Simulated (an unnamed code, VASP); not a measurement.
One calculation of Zn2CdS3, two programs

File INCAR:

```
SYSTEM = Zn2CdS3
PREC = Accurate ; ENCUT = 600
EDIFF = 1E-6 ; ISMEAR = 0
SIGMA = 0.02 ; LREAL = .False.
LASPH = .True. ; NELM = 60
ALGO = Normal ; ISIF = 3
LWAVE = .False. ; LCHARG = .False.
GGA = PE ; IBRION = 2
NSW = 100 ; EDIFFG = -0.01
KPAR = 4
```

Contents of KPOINTS:

```
Automatic mesh
0
Gamma
  10 10 10
  0 0 0
```

The input POSCAR:

```
Zn2CdS3
1.0
   -1.9721813519      1.9721813519      8.4779023854
    1.9721813519     -1.9721813519      8.4779023854
    1.9721813519      1.9721813519     -8.4779023854
Zn Cd S
2 1 3
Direct
    0.4220167493      0.9220167493      0.5000000000
    0.0779832507      0.5779832507      0.5000000000
    0.7500000000      0.2500000000      0.5000000000
    0.6553844398      0.6553844398      0.0000000000
    0.3446155602      0.3446155602      0.0000000000
    0.0000000000      0.0000000000      0.0000000000
```

Input for the unnamed code:

```yaml
crystal:
  lattice:
    - [-1.9721813519, 1.9721813519, 8.4779023854]
    - [1.9721813519, -1.9721813519, 8.4779023854]
    - [1.9721813519, 1.9721813519, -8.4779023854]
  atoms:
    - { symbol: Zn, position: [0.4220167493, 0.9220167493, 0.5] }
    - { symbol: Zn, position: [0.0779832507, 0.5779832507, 0.5] }
    - { symbol: Cd, position: [0.75, 0.25, 0.5] }
    - { symbol: S, position: [0.6553844398, 0.6553844398, 0.0] }
    - { symbol: S, position: [0.3446155602, 0.3446155602, 0.0] }
    - { symbol: S, position: [0.0, 0.0, 0.0] }
basis:
  ecutwfc: 420
kpoints:
  mp_grid: { grid: [10, 10, 10] }
hamiltonian:
  xc: pbe
scf:
  occupations: { method: gaussian, width: 0.02 }
output:
  forces: true
  stress: true
  eigenvalues: true
  write_density: true
  write_potential: true
  elf: true
  volumetric_format: npy
relax:
  adjacent_minimum: "off"
  f_tol: 0.01
  max_steps: 80
  cell: { stress_tol: 0.05 }
```

Alike in both runs: task relaxation of cell and atoms; functional PBE; k mesh 10 × 10 × 10; occupations gaussian, width 0.02 eV; no spin polarisation.

|  | VASP | unnamed code |
| --- | --- | --- |
| version | VASP 6.6.1 | unnamed code |
| potentials or method | VASP PAW PBE potentials, release 64 (Zn, Cd, S) | scalar-relativistic, plane waves, PAW |
| plane-wave cutoff (eV) | 600 | 420 |
| valence electrons in the cell | 54 | 62 |

VASP gave:

```
gap on the k mesh at the Fermi level, each at its own relaxed structure (eV)  : 1.53
relaxed volume (Å³/atom)                                                      : 22.05
relaxed length of the cell vector where the two differ most in proportion (Å) : 8.936
```

Task: What did the unnamed code give for the same quantities?

Result: gap on the k mesh at the Fermi level, each at its own relaxed structure (eV): 1.54; relaxed volume (Å³/atom): 21.98; relaxed length of the cell vector where the two differ most in proportion (Å): 8.925.

VASP's potentials hold 54 valence electrons a cell and the unnamed code's 62, so a difference there can come from the potentials and not from the codes.

How long it took:

|  | unnamed code | VASP |
| --- | --- | --- |
| wall time | 158 s | not given |
| run on | 1 thread | 4 cores (one MPI rank each) |
| processor | Arm Neoverse V2 | virtual AMD Turin |
| launch command | `dft run input.yaml --threads 1 --pin off --max-ram 2560MiB --backend cpu --events-out ev --progress --plain --runs-dir out` | `mpirun -np 4 vasp_std > vasp.out` |

Each time is that of a single run on a host shared with other jobs, which can slow it. The unnamed code's time covers its whole relaxation, of 2 steps. The unnamed code was a development build. These times show the scale of the cost.
